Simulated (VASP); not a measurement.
BiN, 2 atoms in the cell. Symmetry: P-6m2, No. 187, hexagonal system. Conventional cell: a = 3.464 Å, b = 3.464 Å, c = 3.301 Å, α = 90.00°, β = 90.00°, γ = 120.00°. Bi (site symmetry -6m2) has 6 N at 2.59 Å and 8 Bi at 3.30 to 3.46 Å within 3.5 Å. Within 3.5 Å of N (site symmetry -6m2) lie 6 Bi at 2.59 Å and 8 N at 3.30 to 3.46 Å. The cell was generated, and may not be a known phase.

```yaml
Program: VASP 6.6.1
Task: relaxation of cell and atoms
Functional: PBE
Potentials_or_basis: VASP PAW PBE potentials, release 64 (Bi_d, N)
Cutoff: 600 eV
k_mesh: 6 × 6 × 6
Occupations: gaussian, width 0.1 eV
Spin: no spin polarisation
Dipole_correction: no
Further_INCAR_settings: ALGO = Normal; EDIFF = 1e-07; IBRION = 2; EDIFFG = -0.04; NSW = 90; ISIF = 3
```

Potentials or basis: VASP PAW PBE potentials, release 64 (Bi_d, N).

Launch:

```console
$ cat potpaw_PBE.64/Bi_d/POTCAR potpaw_PBE.64/N/POTCAR > POTCAR
$ mpirun -np 1 vasp_std > vasp.out
```

Hardware: 1 thread of Intel(R) Xeon(R) 6975P-C (Granite Rapids) (shared host).

Q: How long does it take, and how much memory?

A: It took 12 s on 1 thread of Intel(R) Xeon(R) 6975P-C (Granite Rapids), with other jobs on the host, peak memory 0.16 GiB. Counts: scf iterations 24, k points 28, ion steps 2.
